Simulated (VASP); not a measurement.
# EuO (Fm-3m) in VASP: notebook

Runs on EuO. Level: PBE. Tasks: single point.

All numbers are computed with VASP 6.6.1; they aren't measurements. Logs are shortened: lines on timing, memory, paths and dates and some standing lists are left out, and cuts for length are marked.

## (1) The cell of the first run

Symmetry: Fm-3m, No. 225, cubic system. Conventional cell: a = 5.061 Å, b = 5.061 Å, c = 5.061 Å, α = 90.00°, β = 90.00°, γ = 90.00°. Within 3.3 Å of Eu (site symmetry m-3m) lie 6 O at 2.53 Å. O (site symmetry m-3m) has 6 Eu at 2.53 Å within 3.3 Å.

## (2) Single point, PBE

INCAR reads:

```
SYSTEM = EuO
  PREC = Accurate
  ENCUT = 600
  EDIFF = 1E-6
  ISMEAR = 0
  SIGMA = 0.05
  LREAL = .FALSE.
  LASPH = .TRUE.
  NELM = 200
  ALGO = Normal
  ISIF = 2
  LWAVE = .FALSE.
  LCHARG = .FALSE.
  GGA = PE
  NBANDS = 18
  GGA_COMPAT = .FALSE.
  LMAXMIX = 6
```

KPOINTS reads:

```
regular mesh
0
G
  12 12 12
  0 0 0
```

POSCAR reads:

```
EuO
1.0
    0.0000000000      2.5302957962      2.5302957962
    2.5302957962      0.0000000000      2.5302957962
    2.5302957962      2.5302957962      0.0000000000
Eu O
1 1
Direct
    0.0000000000      0.0000000000      0.0000000000
    0.5000000000      0.5000000000      0.5000000000
```

Potentials or basis: VASP PAW PBE potentials, release 64 (Eu, O).

The run is started by

```bash
cat potpaw_PBE.64/Eu/POTCAR potpaw_PBE.64/O/POTCAR > POTCAR
mpirun -np 1 vasp_std > vasp.out
```

OUTCAR:

```text
SYSTEM = EuO
   PREC = Accurate
   ENCUT = 600
   EDIFF = 1E-6
   ISMEAR = 0
   LREAL = .FALSE.
   LASPH = .TRUE.
   NELM = 200
   ISIF = 2
   GGA = PE

 ion  position               nearest neighbor table
   1  0.000  0.000  0.000-   2 2.53   2 2.53   2 2.53   2 2.53   2 2.53   2 2.53
   2  0.500  0.500  0.500-   1 2.53   1 2.53   1 2.53   1 2.53   1 2.53   1 2.53

  LATTYP: Found a face centered cubic cell.
 ALAT       =     5.0605915924

  Lattice vectors:

 A1 = (   0.0000000000,   2.5302957962,   2.5302957962)
 A2 = (   2.5302957962,   0.0000000000,   2.5302957962)
 A3 = (   2.5302957962,   2.5302957962,   0.0000000000)

Analysis of symmetry for initial positions (statically):
=====================================================================
 Subroutine PRICEL returns:
 Original cell was already a primitive cell.

 Routine SETGRP: Setting up the symmetry group for a
 face centered cubic supercell.

 Subroutine GETGRP returns: Found 48 space group operations
 (whereof 48 operations were pure point group operations)
 out of a pool of 48 trial point group operations.

The static configuration has the point symmetry O_h .

Analysis of symmetry for dynamics (positions and initial velocities):
=====================================================================
 Subroutine PRICEL returns:
 Original cell was already a primitive cell.

 Routine SETGRP: Setting up the symmetry group for a
 face centered cubic supercell.

 Subroutine GETGRP returns: Found 48 space group operations
 (whereof 48 operations were pure point group operations)
 out of a pool of 48 trial point group operations.

The dynamic configuration has the point symmetry O_h .

 Subroutine INISYM returns: Found 48 space group operations
 (whereof 48 operations are pure point group operations),
 and found     1 'primitive' translations

----------------------------------------------------------------------------------------

                                     Primitive cell

  volume of cell :      32.3999

  direct lattice vectors                    reciprocal lattice vectors
     0.000000000  2.530295796  2.530295796    -0.197605355  0.197605355  0.197605355
     2.530295796  0.000000000  2.530295796     0.197605355 -0.197605355  0.197605355
     2.530295796  2.530295796  0.000000000     0.197605355  0.197605355 -0.197605355

  length of vectors
     3.578378632  3.578378632  3.578378632     0.342262515  0.342262515  0.342262515

  position of ions in fractional coordinates (direct lattice)
     0.000000000  0.000000000  0.000000000
     0.500000000  0.500000000  0.500000000

  ion indices of the primitive-cell ions
   primitive index   ion index
                 1           1
                 2           2

----------------------------------------------------------------------------------------

 KPOINTS: regular mesh

Automatic generation of k-mesh.
 Grid dimensions read from file:
 generate k-points for:   12   12   12

 Generating k-lattice:

  Cartesian coordinates                     Fractional coordinates (reciprocal lattice)
    -0.016467113  0.016467113  0.016467113     0.083333333  0.000000000  0.000000000
     0.016467113 -0.016467113  0.016467113     0.000000000  0.083333333  0.000000000
     0.016467113  0.016467113 -0.016467113     0.000000000  0.000000000  0.083333333

  Length of vectors
     0.028521876  0.028521876  0.028521876

  Shift w.r.t. Gamma in fractional coordinates (k-lattice)
     0.000000000  0.000000000  0.000000000

 Subroutine IBZKPT returns following result:
 ===========================================

 Found     72 irreducible k-points:

 Following reciprocal coordinates:
            Coordinates               Weight
  0.000000  0.000000  0.000000      1.000000
  0.083333  0.000000  0.000000      8.000000
  0.166667  0.000000  0.000000      8.000000
  0.250000  0.000000  0.000000      8.000000
  0.333333  0.000000  0.000000      8.000000
  0.416667  0.000000  0.000000      8.000000
[... 16 lines left out ...]
  0.500000  0.166667  0.000000     24.000000
 -0.416667  0.166667  0.000000     24.000000
 [... further k-points ...]
   k-points           NKPTS =     72   k-points in BZ     NKDIM =     72   number of bands    NBANDS=     18
   number of dos      NEDOS =    301   number of ions     NIONS =      2
   total plane-waves  NPLWV =  27000
   dimension x,y,z NGX =    30 NGY =   30 NGZ =   30
   dimension x,y,z NGXF=    60 NGYF=   60 NGZF=   60
   ions per type =               1   1
   NGX,Y,Z   is equivalent  to a cutoff of  13.94, 13.94, 13.94 a.u.
   NGXF,Y,Z  is equivalent  to a cutoff of  27.88, 27.88, 27.88 a.u.
 SYSTEM =  EuO
   PREC   = accura    normal or accurate (medium, high low for compatibility)
   ISTART =      0    job   : 0-new  1-cont  2-samecut
   ICHARG =      2    charge: 1-file 2-atom 10-const
   ISPIN  =      1    spin polarized calculation?
   LNONCOLLINEAR =      F non collinear calculations
   LSORBIT =      F    spin-orbit coupling
   LASPH  =      T    aspherical Exc in radial PAW
   ENCUT  =  600.0 eV  44.10 Ry    6.64 a.u.   7.15  7.15  7.15*2*pi/ulx,y,z
   NELM   =    200;   NELMIN=  2; NELMDL= -5     # of ELM steps
   EDIFF  = 0.1E-05   stopping-criterion for ELM
   LREAL  =      F    real-space projection
   EDIFFG = 0.1E-04   stopping-criterion for IOM
   NSW    =      0    number of steps for IOM
   IBRION =     -1    ionic relax: 0-MD 1-quasi-New 2-CG
   NFREE  =      0    steps in history (QN), initial steepest desc. (CG)
   ISIF   =      2    stress and relaxation
   ISYM   =      2    0-nonsym 1-usesym 2-fastsym
   POTIM  = 0.5000    time-step for ionic-motion
   TEBEG  =    0.0;   TEEND  =   0.0 temperature during run
   PSTRESS=    0.0 pullay stress
   NELECT =      23.0000    total number of electrons
   NUPDOWN=      -1.0000    fix difference up-down
   EMIN   =  10.00;   EMAX   =-10.00  energy-range for DOS
   EFERMI =   0.00;   METHOD = LEGACY
   ISMEAR =     0;   SIGMA  =   0.05  broadening in eV -4-tet -1-fermi 0-gaus
   EFERMI_NEDOS =   21; number of points for ismear=-14 and -15
   IALGO  =     38    algorithm
   IMIX   =      4    mixing-type and parameters
     AMIX     =   0.40;   BMIX     =  1.00
     AMIX_MAG =   1.60;   BMIX_MAG =  1.00
  volume/ion in A,a.u.               =      16.20       109.32
  Fermi-wavevector in a.u.,A,eV,Ry     =   1.460392  2.759741 29.017760  2.132745
  Thomas-Fermi vector in A             =   2.576847
   LORBIT       =      0    0 simple, 1 ext, 2 COOP (PROOUT), +10 PAW based schemes
   GGA     = PE    functional components
   LHFCALC =     F    Hartree Fock is set to
   AEXX    =    0.0000 exact exchange contribution
   IVDW    =     0    specifies the selected vdW correction
   LEPSILON=     F    determine dielectric tensor
   LRPA    =     F    only Hartree local field effects (RPA)
 non-spin polarized calculation
 Gauss-broadening in eV      SIGMA  =   0.05
  energy-cutoff  :      600.00
  volume of cell :       32.40
 maximum number of plane-waves:      1106
 NGX is ok and might be reduce to    30
   NGX = 15   NGY = 15   NGZ = 15

 number of electron      22.9999999 magnetization

 Free energy of the ion-electron system (eV)
  ---------------------------------------------------
  ext. energy  EPLUGINS =         0.00000000
  ---------------------------------------------------
  free energy    TOTEN  =       -15.19310803 eV

  energy without entropy =      -15.15565536  energy(sigma->0) =      -15.17438170

 E-fermi :   4.8600     XC(G=0): -11.3080

 val. band max:        4.8589610887   @ k =   0.4167   0.3333   0.0833
 cond. band min:       4.8607558506   @ k =  -0.4167   0.2500   0.0000
 fundamental gap:      0.0017947619
 Fermi energy:         4.8600268506

 k-point     1 :       0.0000    0.0000    0.0000
  band No.  band energies     occupation
      1     -36.0507      2.00000
      2     -14.4945      2.00000
      3     -14.4945      2.00000
      4     -14.4945      2.00000
      5     -14.1334      2.00000
      6       0.8245      2.00000
[... 10 lines left out ...]
     17       6.9348      0.00000
     18       6.9348      0.00000

 k-point     2 :       0.0833    0.0000    0.0000
  band No.  band energies     occupation
      1     -36.0430      2.00000
      2     -14.9212      2.00000
      3     -14.5011      2.00000
      4     -14.5011      2.00000
      5     -13.7282      2.00000
      6       0.6183      2.00000
[... 10 lines left out ...]
     17       6.9555      0.00000
     18       7.1088      0.00000

 k-point     3 :       0.1667    0.0000    0.0000
  band No.  band energies     occupation
      1     -36.0217      2.00000
      2     -15.4651      2.00000
      3     -14.5190      2.00000
      4     -14.5190      2.00000
      5     -13.2431      2.00000
      6       0.1397      2.00000
[... 10 lines left out ...]
     17       7.0285      0.00000
     18       7.5805      0.00000

 k-point     4 :       0.2500    0.0000    0.0000
  band No.  band energies     occupation
      1     -35.9924      2.00000
      2     -15.9515      2.00000
      3     -14.5432      2.00000
      4     -14.5432      2.00000
      5     -12.8378      2.00000
      6      -0.3996      2.00000
[... 10 lines left out ...]
     17       7.6542      0.00000
     18       8.2459      0.00000

 k-point     5 :       0.3333    0.0000    0.0000
  band No.  band energies     occupation
      1     -35.9630      2.00000
      2     -16.3333      2.00000
      3     -14.5671      2.00000
      4     -14.5671      2.00000
      5     -12.5376      2.00000
      6      -0.8644      2.00000
[... 10 lines left out ...]
     17       8.9016      0.00000
     18       8.9664      0.00000

 k-point     6 :       0.4167    0.0000    0.0000
  band No.  band energies     occupation
      1     -35.9412      2.00000
      2     -16.5768      2.00000
      3     -14.5845      2.00000
      4     -14.5845      2.00000
      5     -12.3542      2.00000
      6      -1.1737      2.00000
[... 10 lines left out ...]
     17       9.5440      0.00000
     18       9.5482      0.00000

 k-point     7 :       0.5000    0.0000    0.0000
  band No.  band energies     occupation
      1     -35.9332      2.00000
      2     -16.6604      2.00000
      3     -14.5908      2.00000
      4     -14.5908      2.00000
      5     -12.2926      2.00000
      6      -1.2818      2.00000
[... 10 lines left out ...]
     17       9.7679      0.00000
     18       9.7679      0.00000

 k-point     8 :       0.0833    0.0833    0.0000
  band No.  band energies     occupation
      1     -36.0404      2.00000
      2     -14.9690      2.00000
      3     -14.5222      2.00000
      4     -14.5222      2.00000
      5     -13.6547      2.00000
      6       0.4245      2.00000
[... 10 lines left out ...]
     17       6.6753      0.00000
     18       7.3047      0.00000
[... 229 lines left out ...]
     17       6.3814      0.00000
     18       8.2418      0.00000

 k-point    20 :       0.2500    0.1667    0.0000
  band No.  band energies     occupation
      1     -35.9903      2.00000
      2     -15.7126      2.00000
      3     -14.6410      2.00000
      4     -14.6302      2.00000
      5     -13.0514      2.00000
      6      -0.4126      2.00000
[... 10 lines left out ...]
     17       7.0212      0.00000
     18       8.8320      0.00000

 k-point    21 :       0.3333    0.1667    0.0000
  band No.  band energies     occupation
      1     -35.9638      2.00000
      2     -16.0136      2.00000
      3     -14.6722      2.00000
      4     -14.6669      2.00000
      5     -12.8782      2.00000
      6      -0.5394      2.00000
[... 10 lines left out ...]
     17       7.9003      0.00000
     18       9.5066      0.00000

 k-point    22 :       0.4167    0.1667    0.0000
  band No.  band energies     occupation
      1     -35.9396      2.00000
      2     -16.2629      2.00000
      3     -14.7238      2.00000
      4     -14.6828      2.00000
      5     -12.7266      2.00000
      6      -0.6297      2.00000
[... 10 lines left out ...]
     17       8.5465      0.00000
     18      10.0695      0.00000

 k-point    23 :       0.5000    0.1667    0.0000
  band No.  band energies     occupation
      1     -35.9244      2.00000
      2     -16.4138      2.00000
      3     -14.7875      2.00000
      4     -14.6701      2.00000
      5     -12.6134      2.00000
      6      -0.7554      2.00000
[... 10 lines left out ...]
     17       8.6286      0.00000
     18      10.2902      0.00000

 k-point    24 :      -0.4167    0.1667    0.0000
  band No.  band energies     occupation
      1     -35.9224      2.00000
      2     -16.4468      2.00000
      3     -14.8349      2.00000
      4     -14.6375      2.00000
      5     -12.5532      2.00000
      6      -0.8692      2.00000
[... 10 lines left out ...]
     17       8.4388      0.00000
     18       9.9836      0.00000

 [... further k-points ...]

------------------------ aborting loop because EDIFF is reached ----------------------------------------

  FORCE on cell =-STRESS in cart. coord.  units (eV):
  Direction    XX          YY          ZZ          XY          YZ          ZX
  --------------------------------------------------------------------------------------
  -------------------------------------------------------------------------------------
  Total       -2.6979584     -2.6979584     -2.6979584      0.0000000      0.0000000     -0.0000000
  in kB     -133.4141696   -133.4141696   -133.4141696      0.0000000      0.0000000     -0.0000000
  external PRESSURE =    -133.4141696 kB  Pullay stress =       0.0000000 kB

 VOLUME and BASIS-vectors are now :
 -----------------------------------------------------------------------------
  energy-cutoff  :      600.00
  volume of cell :       32.40
      direct lattice vectors                 reciprocal lattice vectors
     0.000000000  2.530295796  2.530295796    -0.197605355  0.197605355  0.197605355
     2.530295796  0.000000000  2.530295796     0.197605355 -0.197605355  0.197605355
     2.530295796  2.530295796  0.000000000     0.197605355  0.197605355 -0.197605355

 POSITION                                       TOTAL-FORCE (eV/Angst)
 -----------------------------------------------------------------------------------
      0.00000      0.00000      0.00000         0.000000      0.000000     -0.000000
      2.53030      2.53030      2.53030        -0.000000     -0.000000      0.000000
 -----------------------------------------------------------------------------------
    total drift:                                0.000000      0.000000      0.000000

  FREE ENERGIE OF THE ION-ELECTRON SYSTEM (eV)
  ---------------------------------------------------
  free  energy   TOTEN  =       -15.1931080300 eV

  energy  without entropy=      -15.1556553615  energy(sigma->0) =      -15.17438170
```

Wall time 1.8 min (1 thread of Oxide Virtual Turin-like, shared host); peak memory 0.19 GiB.

What came out:

| Quantity | Value |
| --- | --- |
| Free energy | -15.1931 eV |
| Pressure | -13.3 GPa |
| Band gap on the k mesh | zero (an odd number of electrons rules out a gap without spin polarisation) |

Levels at points of the mesh, in eV from the Fermi level:
```tsv
k point	band 8	band 9	band 10	band 11	band 12	band 13	band 14	band 15
(0.00, 0.00, 0.00)	-4.04	-0.18	0.09	0.09	0.09	0.32	0.41	0.41
(0.50, 0.00, 0.00)	-5.10	-0.16	-0.16	-0.14	0.08	0.08	0.10	0.18
(0.50, 0.50, 0.00)	-3.97	-0.97	-0.13	-0.03	-0.03	-0.03	0.20	0.31
```

Caveat: the cell stands under tension; spin-orbit coupling is left out, which moves the levels of the heavy elements; an odd number of electrons without spin polarisation forces a metal; a magnetic or distorted state may lie lower; the run has no spin polarisation; semilocal functionals describe open f shells poorly, which spoils levels, moments and volumes. With open d or f shells a metallic result of PBE can be an artefact of self-interaction; +U or a hybrid may open a gap.

(Continued in part 2 of 2.)
